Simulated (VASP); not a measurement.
# MgO in VASP: single point with r2SCAN+rVV10

Aim: the single point of MgO with r2SCAN+rVV10.

Everything below comes from runs of VASP 6.6.1. Logs are shortened: lines on timing, memory, paths and dates and some standing lists are left out, and cuts for length are marked.

### Step 1. The cell of the first run

The cell holds a slab with vacuum, 8 atoms: a = 2.969 Å, b = 2.969 Å, c = 27.568 Å, α = 90.00°, β = 90.00°, γ = 90.00°.

### Step 2. Single point, r2SCAN+rVV10

The input, POSCAR:

```
MgO
1.0
    2.9687846062      0.0000000000      0.0000000000
    0.0000000000      2.9687846062      0.0000000000
    0.0000000000      0.0000000000     27.5680473360
Mg O
4 4
Direct
    0.0000000000      0.0000000000      0.2010889537
    0.5000000000      0.5000000000      0.2764494167
    1.0000000000      1.0000000000      0.3529393940
    0.5000000000      0.5000000000      0.4283729112
    0.5000000000      0.5000000000      0.1995663424
    0.0000000000      1.0000000000      0.2767330546
    0.5000000000      0.5000000000      0.3526746129
    0.0000000000      1.0000000000      0.4297758160
```

The input, INCAR.step1:

```
PREC = Accurate
ENCUT = 580
ISMEAR = 0
SIGMA = 0.05
LREAL = F
LASPH = T
NELM = 120
LDIPOL = T
IDIPOL = 3
DIPOL = 0.5 0.5 0.315
NBANDS = 26
GGA = PE
ALGO = Normal
EDIFF = 1E-5
LWAVE = T
LCHARG = F
GGA_COMPAT = F
NELMDL = -8
```

The input, INCAR.step2:

```
PREC = Accurate
ENCUT = 580
EDIFF = 1E-6
ISMEAR = 0
SIGMA = 0.05
LREAL = F
LASPH = T
NELM = 120
ALGO = Normal
ISIF = 2
LWAVE = F
LCHARG = T
LDIPOL = T
IDIPOL = 3
DIPOL = 0.5 0.5 0.315
METAGGA = R2SCAN
LMIXTAU = T
LUSE_VDW = T
IVDW_NL = 2
BPARAM = 11.95
CPARAM = 0.0093
LELF = T
LVHAR = T
LVACPOTAV = T
NBANDS = 26
ISTART = 1
GGA_COMPAT = F
```

The input, KPOINTS:

```
Automatic mesh
0
Gamma
  14 14 1
```

Potentials or basis: VASP PAW PBE potentials, release 64 (Mg, O).

Launch:

```console
cat potpaw_PBE.64/Mg/POTCAR potpaw_PBE.64/O/POTCAR > POTCAR
cp INCAR.step1 INCAR
mpirun -np 1 vasp_std > vasp.out
cp INCAR.step2 INCAR
mpirun -np 1 vasp_std > vasp.out
```

OUTCAR:

```text
PREC = Accurate
   ENCUT = 580
   EDIFF = 1E-6
   ISMEAR = 0
   LREAL = F
   LASPH = T
   NELM = 120
   ISIF = 2
   METAGGA = R2SCAN
   IVDW_NL = 2
   BPARAM = 11.95
   ISTART = 1

 ion  position               nearest neighbor table
   1  0.000  0.000  0.201-   6 2.09   5 2.10   5 2.10   5 2.10   5 2.10   2 2.95   2 2.95   2 2.95
                             2 2.95
   2  0.500  0.500  0.276-   6 2.10   6 2.10   6 2.10   6 2.10   7 2.10   5 2.12   1 2.95   1 2.95
                             1 2.95   1 2.95   3 2.98   3 2.98   3 2.98   3 2.98
   3  0.000  0.000  0.353-   7 2.10   7 2.10   7 2.10   7 2.10   6 2.10   8 2.12   4 2.95   4 2.95
                             4 2.95   4 2.95   2 2.98   2 2.98   2 2.98   2 2.98
   4  0.500  0.500  0.428-   7 2.09   8 2.10   8 2.10   8 2.10   8 2.10   3 2.95   3 2.95   3 2.95
                             3 2.95
   5  0.500  0.500  0.200-   1 2.10   1 2.10   1 2.10   1 2.10   2 2.12
   6  0.000  0.000  0.277-   1 2.09   2 2.10   2 2.10   2 2.10   2 2.10   3 2.10
   7  0.500  0.500  0.353-   4 2.09   3 2.10   3 2.10   3 2.10   3 2.10   2 2.10
   8  0.000  0.000  0.430-   4 2.10   4 2.10   4 2.10   4 2.10   3 2.12

  LATTYP: Found a simple tetragonal cell.
 ALAT       =     2.9687846062
 C/A-ratio  =     9.2859708577

  Lattice vectors:

 A1 = (   2.9687846062,   0.0000000000,   0.0000000000)
 A2 = (   0.0000000000,   2.9687846062,   0.0000000000)
 A3 = (   0.0000000000,   0.0000000000,  27.5680473360)

Analysis of symmetry for initial positions (statically):
=====================================================================
 Subroutine PRICEL returns:
 Original cell was already a primitive cell.

 Routine SETGRP: Setting up the symmetry group for a
 simple tetragonal supercell.

 Subroutine GETGRP returns: Found  8 space group operations
 (whereof  8 operations were pure point group operations)
 out of a pool of 16 trial point group operations.

The static configuration has the point symmetry C_4v.

Analysis of symmetry for dynamics (positions and initial velocities):
=====================================================================
 Subroutine PRICEL returns:
 Original cell was already a primitive cell.

 Routine SETGRP: Setting up the symmetry group for a
 simple tetragonal supercell.

 Subroutine GETGRP returns: Found  8 space group operations
 (whereof  8 operations were pure point group operations)
 out of a pool of 16 trial point group operations.

The dynamic configuration has the point symmetry C_4v.

 Subroutine INISYM returns: Found  8 space group operations
 (whereof  8 operations are pure point group operations),
 and found     1 'primitive' translations

----------------------------------------------------------------------------------------

                                     Primitive cell

  volume of cell :     242.9760

  direct lattice vectors                    reciprocal lattice vectors
     2.968784606  0.000000000  0.000000000     0.336838179  0.000000000  0.000000000
     0.000000000  2.968784606  0.000000000     0.000000000  0.336838179  0.000000000
     0.000000000  0.000000000 27.568047336     0.000000000  0.000000000  0.036273879

  length of vectors
     2.968784606  2.968784606 27.568047336     0.336838179  0.336838179  0.036273879

  position of ions in fractional coordinates (direct lattice)
     0.000000000  0.000000000  0.201088954
     0.500000000  0.500000000  0.276449417
     0.000000000  0.000000000  0.352939394
     0.500000000  0.500000000  0.428372911
     0.500000000  0.500000000  0.199566342
     0.000000000  0.000000000  0.276733055
     0.500000000  0.500000000  0.352674613
     0.000000000  0.000000000  0.429775816

  ion indices of the primitive-cell ions
   primitive index   ion index
                 1           1
                 2           2
                 3           3
                 4           4
                 5           5
                 6           6
                 7           7
                 8           8

----------------------------------------------------------------------------------------

 KPOINTS: Automatic mesh

Automatic generation of k-mesh.
 Grid dimensions read from file:
 generate k-points for:   14   14    1

 Generating k-lattice:

  Cartesian coordinates                     Fractional coordinates (reciprocal lattice)
     0.024059870  0.000000000  0.000000000     0.071428571  0.000000000  0.000000000
     0.000000000  0.024059870  0.000000000     0.000000000  0.071428571  0.000000000
     0.000000000  0.000000000  0.036273879     0.000000000  0.000000000  1.000000000

  Length of vectors
     0.024059870  0.024059870  0.036273879

  Shift w.r.t. Gamma in fractional coordinates (k-lattice)
     0.000000000  0.000000000  0.000000000

 Subroutine IBZKPT returns following result:
 ===========================================

 Found     36 irreducible k-points:

 Following reciprocal coordinates:
            Coordinates               Weight
  0.000000  0.000000  0.000000      1.000000
  0.071429  0.000000  0.000000      4.000000
  0.142857  0.000000  0.000000      4.000000
  0.214286  0.000000  0.000000      4.000000
  0.285714  0.000000  0.000000      4.000000
  0.357143  0.000000  0.000000      4.000000
[... 16 lines left out ...]
  0.285714  0.214286  0.000000      8.000000
  0.357143  0.214286  0.000000      8.000000
 [... further k-points ...]
   k-points           NKPTS =     36   k-points in BZ     NKDIM =     36   number of bands    NBANDS=     26
   number of dos      NEDOS =    301   number of ions     NIONS =      8
   total plane-waves  NPLWV = 129024
   dimension x,y,z NGX =    24 NGY =   24 NGZ =  224
   dimension x,y,z NGXF=    48 NGYF=   48 NGZF=  448
   ions per type =               4   4
   NGX,Y,Z   is equivalent  to a cutoff of  13.44, 13.44, 13.51 a.u.
   NGXF,Y,Z  is equivalent  to a cutoff of  26.88, 26.88, 27.02 a.u.
 SYSTEM =  unknown system
   PREC   = accura    normal or accurate (medium, high low for compatibility)
   ISTART =      1    job   : 0-new  1-cont  2-samecut
   ICHARG =      0    charge: 1-file 2-atom 10-const
   ISPIN  =      1    spin polarized calculation?
   LNONCOLLINEAR =      F non collinear calculations
   LSORBIT =      F    spin-orbit coupling
   LASPH  =      T    aspherical Exc in radial PAW
   ENCUT  =  580.0 eV  42.63 Ry    6.53 a.u.   5.83  5.83 54.13*2*pi/ulx,y,z
   NELM   =    120;   NELMIN=  2; NELMDL=  0     # of ELM steps
   EDIFF  = 0.1E-05   stopping-criterion for ELM
   LREAL  =      F    real-space projection
   EDIFFG = 0.1E-04   stopping-criterion for IOM
   NSW    =      0    number of steps for IOM
   IBRION =     -1    ionic relax: 0-MD 1-quasi-New 2-CG
   NFREE  =      0    steps in history (QN), initial steepest desc. (CG)
   ISIF   =      2    stress and relaxation
   ISYM   =      2    0-nonsym 1-usesym 2-fastsym
   POTIM  = 0.5000    time-step for ionic-motion
   TEBEG  =    0.0;   TEEND  =   0.0 temperature during run
   PSTRESS=    0.0 pullay stress
   NELECT =      32.0000    total number of electrons
   NUPDOWN=      -1.0000    fix difference up-down
   EMIN   =  10.00;   EMAX   =-10.00  energy-range for DOS
   EFERMI =   0.00;   METHOD = LEGACY
   ISMEAR =     0;   SIGMA  =   0.05  broadening in eV -4-tet -1-fermi 0-gaus
   EFERMI_NEDOS =   21; number of points for ismear=-14 and -15
   IALGO  =     38    algorithm
   IMIX   =      4    mixing-type and parameters
     AMIX     =   0.40;   BMIX     =  1.00
     AMIX_MAG =   1.60;   BMIX_MAG =  1.00
  volume/ion in A,a.u.               =      30.37       204.96
  Fermi-wavevector in a.u.,A,eV,Ry     =   0.832921  1.573992  9.439137  0.693757
  Thomas-Fermi vector in A             =   1.946058
   LORBIT       =      0    0 simple, 1 ext, 2 COOP (PROOUT), +10 PAW based schemes
   METAGGA = R2SCAN    functional components
   LHFCALC =     F    Hartree Fock is set to
   AEXX    =    0.0000 exact exchange contribution
   IVDW_NL    =     2    kernel type
   BPARAM     =11.9500
   IVDW    =     0    specifies the selected vdW correction
   LEPSILON=     F    determine dielectric tensor
   LRPA    =     F    only Hartree local field effects (RPA)
 non-spin polarized calculation
 Gauss-broadening in eV      SIGMA  =   0.05
  energy-cutoff  :      580.00
  volume of cell :      242.98
 maximum number of plane-waves:      7808
 NGX is ok and might be reduce to    24
   NGX = 11   NGY = 11   NGZ =109

 number of electron      31.9999984 magnetization

 dipolmoment           0.000000      0.000000     -0.001538 electrons x Angstroem

 Free energy of the ion-electron system (eV)
  ---------------------------------------------------
  ext. energy  EPLUGINS =         0.00000000
  ---------------------------------------------------
  free energy    TOTEN  =       -62.14818368 eV

  energy without entropy =      -62.14818368  energy(sigma->0) =      -62.14818368

 E-fermi :  -2.6848     XC(G=0):  -4.0424

 val. band max:       -2.9257545401   @ k =   0.0000   0.0000   0.0000
 cond. band min:       1.2287926335   @ k =   0.0000   0.0000   0.0000
 fundamental gap:      4.1545471735
 Fermi energy:        -2.6848264298

 k-point     1 :       0.0000    0.0000    0.0000
  band No.  band energies     occupation
      1     -20.9546      2.00000
      2     -20.3805      2.00000
      3     -19.7847      2.00000
      4     -19.5920      2.00000
      5      -6.6763      2.00000
      6      -5.6142      2.00000
[... 18 lines left out ...]
     25       5.8453      0.00000
     26       7.1979      0.00000

 k-point     2 :       0.0714    0.0000    0.0000
  band No.  band energies     occupation
      1     -20.9207      2.00000
      2     -20.3538      2.00000
      3     -19.7651      2.00000
      4     -19.5810      2.00000
      5      -6.6454      2.00000
      6      -5.6417      2.00000
[... 18 lines left out ...]
     25       5.9362      0.00000
     26       7.2579      0.00000

 k-point     3 :       0.1429    0.0000    0.0000
  band No.  band energies     occupation
      1     -20.8224      2.00000
      2     -20.2778      2.00000
      3     -19.7099      2.00000
      4     -19.5514      2.00000
      5      -6.5681      2.00000
      6      -5.7670      2.00000
[... 18 lines left out ...]
     25       6.1801      0.00000
     26       7.3677      0.00000

 k-point     4 :       0.2143    0.0000    0.0000
  band No.  band energies     occupation
      1     -20.6698      2.00000
      2     -20.1653      2.00000
      3     -19.6303      2.00000
      4     -19.5126      2.00000
      5      -6.5125      2.00000
      6      -6.0599      2.00000
[... 18 lines left out ...]
     25       6.4745      0.00000
     26       7.5095      0.00000
[... 496 lines left out ...]
      1     -20.4255      2.00000
      2     -19.9888      2.00000
      3     -19.4950      2.00000
      4     -19.4292      2.00000
      5      -6.2902      2.00000
      6      -5.9911      2.00000
[... 18 lines left out ...]
     25       7.2797      0.00000
     26       8.2483      0.00000

 k-point    23 :       0.2857    0.2143    0.0000
  band No.  band energies     occupation
      1     -20.2648      2.00000
      2     -19.8894      2.00000
      3     -19.4189      2.00000
      4     -19.3845      2.00000
      5      -6.3155      2.00000
      6      -6.2074      2.00000
[... 18 lines left out ...]
     25       7.5489      0.00000
     26       8.5991      0.00000

 k-point    24 :       0.3571    0.2143    0.0000
  band No.  band energies     occupation
      1     -20.0952      2.00000
      2     -19.8109      2.00000
      3     -19.3561      2.00000
      4     -19.3419      2.00000
      5      -6.5332      2.00000
      6      -6.5300      2.00000
[... 18 lines left out ...]
     25       8.0363      0.00000
     26       8.2527      0.00000

 [... further k-points ...]
[... 5 lines left out ...]
  --------------------------------------------------------------------------------------
  -------------------------------------------------------------------------------------
  Total       -4.6054072     -4.6054072     -0.6032476      0.0000000      0.0000000      0.0000000
  in kB      -30.3679330    -30.3679330     -3.9777987      0.0000000      0.0000000      0.0000000
  external PRESSURE =     -21.5712215 kB  Pullay stress =       0.0000000 kB

 VOLUME and BASIS-vectors are now :
 -----------------------------------------------------------------------------
  energy-cutoff  :      580.00
  volume of cell :      242.98
      direct lattice vectors                 reciprocal lattice vectors
     2.968784606  0.000000000  0.000000000     0.336838179  0.000000000  0.000000000
     0.000000000  2.968784606  0.000000000     0.000000000  0.336838179  0.000000000
     0.000000000  0.000000000 27.568047336     0.000000000  0.000000000  0.036273879

 POSITION                                       TOTAL-FORCE (eV/Angst)
 -----------------------------------------------------------------------------------
      0.00000      0.00000      5.54363        -0.000000     -0.000000      0.055596
      1.48439      1.48439      7.62117        -0.000000     -0.000000      0.001642
      0.00000      0.00000      9.72985        -0.000000      0.000000     -0.000236
      1.48439      1.48439     11.80940        -0.000000     -0.000000     -0.090012
      1.48439      1.48439      5.50165        -0.000000     -0.000000      0.016633
      0.00000      0.00000      7.62899        -0.000000     -0.000000     -0.000030
      1.48439      1.48439      9.72255         0.000000     -0.000000     -0.001081
      0.00000      0.00000     11.84808        -0.000000      0.000000      0.017488
 -----------------------------------------------------------------------------------
    total drift:                                0.000000      0.000000     -0.000299

  FREE ENERGIE OF THE ION-ELECTRON SYSTEM (eV)
  ---------------------------------------------------
  free  energy   TOTEN  =       -62.1481836752 eV

  energy  without entropy=      -62.1481836752  energy(sigma->0) =      -62.14818368

 vacuum level on the upper side and lower side of the slab         2.513         2.545
```

Run time: 30 min. Hardware: 1 thread of Oxide Virtual Turin-like, shared host; peak memory 0.93 GiB.

Results:

```yaml
Free_energy: -62.1482 eV
Largest_force: 0.090 eV/Å
Band_gap_on_the_k_mesh: 4.15 eV
```

Forces in eV/Å, atoms in the order of the input:
```
Mg   0.000  0.000  0.056
Mg   0.000  0.000  0.002
Mg   0.000  0.000  0.000
Mg   0.000  0.000 -0.090
O    0.000  0.000  0.017
O    0.000  0.000  0.000
O    0.000  0.000 -0.001
O    0.000  0.000  0.017
```

Caveat: the PAW data sets were made with another functional, which shifts forces and pressure a little.
